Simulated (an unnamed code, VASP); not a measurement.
**One calculation of VSi31, two programs**

```
V Si
1.0
     5.43383    5.43383   -5.43383
    -5.43383   -5.43383   -5.43383
    -5.43383    5.43383    5.43383
V Si
1 31
Direct
  0.24991 0.50046 0.00065
  0.50012 0.24867 0.00040
  0.74969 0.00041 0.00054
  0.74993 0.50019 0.50022
  0.99827 0.50005 0.25100
  0.24962 0.24818 0.25102
  0.50113 0.00233 0.25172
  0.75162 0.75125 0.25141
  0.99812 0.75063 0.00043
  0.50063 0.50002 0.74842
  0.74741 0.24923 0.74940
  0.99939 0.24972 0.49867
  0.24962 0.00001 0.50050
  0.50115 0.75157 0.50210
  0.99884 0.99753 0.74939
  0.24976 0.75071 0.74881
  0.24963 0.75622 0.00030
  0.50531 0.49992 0.99972
  0.75002 0.24975 0.00023
  0.74909 0.74877 0.49945
  0.00084 0.75068 0.25112
  0.24947 0.49955 0.25611
  0.50046 0.25138 0.25113
  0.74937 0.99966 0.24960
  0.99883 0.00037 0.00012
  0.50040 0.75071 0.75127
  0.75042 0.49998 0.74940
  0.99924 0.50012 0.50083
  0.24973 0.24928 0.50089
  0.49831 0.99959 0.49958
  0.99398 0.24415 0.74494
  0.24971 0.00054 0.74982
```

Alike in both runs: functional PBEsol; k mesh 3 × 3 × 3; occupations gaussian, width 0.02 eV; collinear spin.

The unnamed code relaxed the structure, and its values are those at the end. VASP's run is a single point on that final structure, the one shown.

```csv
,VASP,unnamed code
version,VASP 6.6.1,unnamed code
potentials or method,"VASP PAW PBE potentials, release 64 (V_sv, Si)","scalar-relativistic, plane waves, PAW"
plane-wave cutoff (eV),520,420
valence electrons in the cell,137,137
```

VASP gave:

```
gap on the k mesh at the Fermi level (eV)                     : none
rms of the force components (eV/Å)                            : 0.006
net moment per atom (μB)                                      : 0.03
size of the moment on the site where the two differ most (μB) : 1.07
```

Q: Which values does the unnamed code return?

A: gap on the k mesh at the Fermi level (eV): none; rms of the force components (eV/Å): 0.006; net moment per atom (μB): 0.03; size of the moment on the site where the two differ most (μB): 0.96.

VASP's potentials were made for PBE, not for PBEsol. Site moments also hang on the region over which each program counts them. A gap of «none» marks a metal or a gap that the smearing closes. With one functional, cell and mesh, what is left measures potentials, basis and numerics.

Run times:

- unnamed code: 128 s of wall time on 4 threads of a virtual AMD Turin (Zen 5), started by `dft run input.yaml --threads 4 --pin off --max-ram 10240MiB --backend cpu --events-out ev --progress --plain --runs-dir out`.

Each run was timed once on a host shared with other jobs, which can slow it. The unnamed code's time covers its whole relaxation, of 2 steps. The unnamed code was a development build. These times show the scale of the cost.
